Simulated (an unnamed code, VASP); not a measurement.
## Two plane-wave programs on Pt3F

```xyz
4
Lattice="2.7531 0.0000 0.0000 0.0000 2.7531 0.0000 0.0000 0.0000 20.7717" Properties=species:S:1:pos:R:3 pbc="T T T"
Pt    1.3766    1.3766    4.0000
Pt    0.0000    0.0000    5.8864
Pt    1.3766    1.3766    7.7717
F     2.2943    1.3766   10.2617
```

Alike in both runs: task single point; functional LDA; k mesh 10 × 10 × 1; occupations gaussian, width 0.1 eV; collinear spin.

|  | VASP | unnamed code |
| --- | --- | --- |
| version | VASP 6.6.1 | unnamed code |
| potentials or method | VASP PAW LDA potentials, release 64 (Pt, F) | scalar-relativistic, plane waves, PAW |
| plane-wave cutoff (eV) | 520 | 420 |
| valence electrons in the cell | 37 | 61 |

|  | VASP | unnamed code | unnamed code less VASP |
| --- | --- | --- | --- |
| gap on the k mesh at the Fermi level (eV) | none | none | - |
| rms of the force components (eV/Å) | 0.794 | 0.785 | -0.0091 |
| net moment per atom (μB) | 0.25 | 0.27 | +0.017 |
| size of the moment on the site where the two differ most (μB) | 0.51 | 0.58 | +0.065 |

The unnamed code warns that its potentials were made for another functional, while VASP's fit it. LDA's correlation is that of Perdew and Zunger in VASP and of Perdew and Wang (1992) in the unnamed code. Site moments also hang on the region over which each program counts them. Atom by atom the forces differ by 0.017 eV/Å (rms over components). A gap of «none» marks a metal or a gap that the smearing closes. VASP's potentials hold 37 valence electrons a cell and the unnamed code's 61, so a difference there can come from the potentials and not from the codes. The unnamed code's warnings: stability check not made.

Spin-orbit coupling is off throughout.

Run times:

|  | VASP | unnamed code |
| --- | --- | --- |
| wall time | not given | 101 s |
| run on | 1 core | 1 thread |
| processor | Intel Xeon 8259CL | Intel Xeon 6975P-C (Granite Rapids) |
| launch command | `mpirun -np 1 vasp_std > vasp.out` | `dft run input.yaml --threads 1 --pin off --max-ram 3072MiB --backend cpu --events-out ev --progress --plain --runs-dir out` |

Each run was timed once on a shared host, so it is rough. A run may also have computed things that aren't shown. The unnamed code was a development build. These times show the scale of the cost.
